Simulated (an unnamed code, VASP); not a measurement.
One calculation of InSb, two programs

File INCAR:

```
SYSTEM = InSb
  ALGO = Normal
  EDIFF = 1E-6
  ENCUT = 500
  GGA = PE
  GGA_COMPAT = .False.
  ISIF = 2
  ISMEAR = -1
  LASPH = .True.
  LCHARG = .False.
  LREAL = .False.
  LWAVE = .False.
  NBANDS = 21
  NELM = 120
  PREC = Accurate
  SIGMA = 0.02
```

KPOINTS

```
k-points
0
Gamma
  6 6 6
  0 0 0
```

File POSCAR:

```
InSb
1.0
   -0.0364404643      3.2758676834      3.2758676834
    3.2758676834     -0.0364404643      3.2758676834
    3.2758676834      3.2758676834     -0.0364404643
In Sb
1 1
Direct
   -0.0009524052     -0.0009524052     -0.0009524052
    0.2509524052      0.2509524052      0.2509524052
```

Input for the unnamed code:

```yaml
crystal:
  lattice:
    - [-0.0364404643, 3.2758676834, 3.2758676834]
    - [3.2758676834, -0.0364404643, 3.2758676834]
    - [3.2758676834, 3.2758676834, -0.0364404643]
  atoms:
    - { symbol: In, position: [-0.0009524052, -0.0009524052, -0.0009524052] }
    - { symbol: Sb, position: [0.2509524052, 0.2509524052, 0.2509524052] }
kpoints:
  mp_grid: { grid: [6, 6, 6] }
  band_path:
    path:
      - [0.0, 0.0, 0.0]
      - [-0.5, -0.5, 0.0]
      - [-0.375, -0.375, 0.25]
      - [-0.375, 0.0, 0.375]
      - [0.0, 0.0, 0.5]
      - [-0.5, -0.25, 0.25]
      - [-0.015625, 0.0, 0.015625]
    npoints: 1
hamiltonian:
  xc: pbe
scf:
  occupations: { method: fermi_dirac, width: 0.02 }
  n_extra_bands: 4
output:
  forces: true
  stress: true
  eigenvalues: true
```

Change from the starting cell: epitaxial_111 strain +1.0%.

Alike in both runs: task single point; functional PBE; k mesh 6 × 6 × 6; occupations fermi-dirac, width 0.02 eV; no spin polarisation.

|  | VASP | unnamed code |
| --- | --- | --- |
| version | VASP 6.6.1 | unnamed code |
| potentials or method | VASP PAW PBE potentials, release 64 (In_d, Sb_d_GW) | plane waves, PAW |
| plane-wave cutoff (eV) | 500 | 420 |
| valence electrons in the cell | 28 | 28 |

|  | VASP | unnamed code | unnamed code less VASP |
| --- | --- | --- | --- |
| pressure (GPa) | 0.8 | 0.9 | +0.05 |
| traceless stress, the component that is largest in VASP (GPa) | 0.27 | 0.27 | 0.000 |
| rms of the force components (eV/Å) | 0.007 | 0.007 | +0.0001 |

Atom by atom the forces differ by 0.000 eV/Å (rms over components). The functional is the same, so the differences come from potentials, cutoffs and numerics.

Neither program's run includes spin-orbit coupling.

Cost of the runs:

|  | unnamed code | VASP |
| --- | --- | --- |
| wall time | 2 s | not given |
| run on | 2 threads | 1 core |
| processor | AMD EPYC 7R13 (Zen 3) | Intel Xeon Platinum 8488C (Sapphire Rapids) |
| launch command | `dft run input.yaml --threads 2 --pin off --max-ram 29491MiB --backend cpu --events-out ev --progress --plain --runs-dir out` | `mpirun -np 1 vasp_std > vasp.out` |

Each time is that of a single run on a host shared with other jobs, which can slow it. A run may also have computed things that aren't shown. The unnamed code was a development build. These times show the scale of the cost.
